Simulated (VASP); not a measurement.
BiP:

```xyz
4
Lattice="3.6021 0.0000 0.0000 -1.8010 3.1195 0.0000 0.0000 0.0000 5.9266" Properties=species:S:1:pos:R:3 pbc="T T T"
Bi    0.0000    2.0797    2.2114
Bi    1.8010    1.0398    5.1747
P     0.0000    2.0797    0.0000
P     1.8010    1.0398    2.9633
```

| Quantity | Value |
| --- | --- |
| Program | VASP 6.6.1 |
| Task | relaxation of cell and atoms |
| Functional | PBE |
| Potentials or basis | VASP PAW PBE potentials, release 64 (Bi_d, P) |
| Cutoff | 600 eV |
| k mesh | 6 × 6 × 4 |
| Occupations | gaussian, width 0.1 eV |
| Spin | no spin polarisation |

At the start: pressure 125.1 GPa; volume 16.65 Å³/atom.

Problem. How do energy, volume and symmetry change on relaxing?

Solution. Over 26 steps the energy falls by 3911.1 meV/atom and the volume is 32.04 Å³/atom (+92.4 %); space group P6_3mc (No. 186, to 0.1 Å) before and after.

The path:
| step | energy change (eV) | largest force (eV/Å) | pressure (GPa) | volume (Å³) |
| --- | --- | --- | --- | --- |
| 1 | 0.0000 | 0.4048 | 125.15 | 66.59 |
| 2 | -9.1959 | 0.0861 | -7.50 | 286.99 |
| 3 | -15.3611 | 0.1401 | -2.09 | 143.72 |
| 4 | -15.3956 | 0.1481 | -1.15 | 140.35 |
| 5 | -15.4090 | 0.1570 | 0.06 | 136.57 |
| 6 | -15.4063 | 0.1531 | -0.52 | 138.32 |
| 7 | -15.4133 | 0.1121 | 0.15 | 136.32 |
| 8 | -15.4136 | 0.1027 | 0.30 | 135.85 |
| 9 | -15.4200 | 0.0691 | 0.24 | 136.00 |
| 10 | -15.4386 | 0.0198 | 0.04 | 136.40 |
| 11 | -15.4764 | 0.1490 | -0.53 | 137.05 |
| 12 | -15.5446 | 0.2620 | -2.07 | 137.70 |
| 13 | -15.5459 | 0.2611 | -2.09 | 137.67 |
| 14 | -15.5497 | 0.2582 | -2.14 | 137.58 |
| 15 | -15.5567 | 0.2510 | -2.24 | 137.38 |
| 16 | -15.5677 | 0.2333 | -2.44 | 136.97 |
| 17 | -15.5692 | 0.1884 | -2.76 | 136.02 |
| 18 | -15.5727 | 0.2125 | -2.57 | 136.63 |
| 19 | -15.5813 | 0.1947 | -2.43 | 136.10 |
| 20 | -15.6038 | 0.1386 | -2.01 | 134.50 |
| 21 | -15.6331 | 0.0160 | -1.09 | 131.34 |
| 22 | -15.6169 | 0.2751 | 1.16 | 125.14 |
| 23 | -15.6396 | 0.0785 | -0.39 | 129.22 |
| 24 | -15.6396 | 0.0860 | -0.33 | 129.04 |
| 25 | -15.6415 | 0.0706 | -0.25 | 128.82 |
| 26 | -15.6444 | 0.0246 | -0.03 | 128.16 |

Final structure:
```yaml
crystal:
  lattice:
    - [4.89432, 0.00000, 0.00000]
    - [-2.44716, 4.23861, 0.00000]
    - [0.00000, 0.00000, 6.17777]
  atoms:
    - { symbol: Bi, position: [0.33333, 0.66667, 0.40568] }
    - { symbol: Bi, position: [0.66667, 0.33333, 0.90568] }
    - { symbol: P, position: [0.33333, 0.66667, 0.96746] }
    - { symbol: P, position: [0.66667, 0.33333, 0.46746] }
```

Caveat: the volume moved by over 15 % at a fixed basis, so the end points are rough.

The PBE cell relaxation behind this (4 atoms in its input) needed 6 min (wall time) on one MPI rank of Intel Xeon 6975P-C (Granite Rapids). The command was `mpirun -np 1 vasp_std > vasp.out`. The host was shared, so the time is rough.
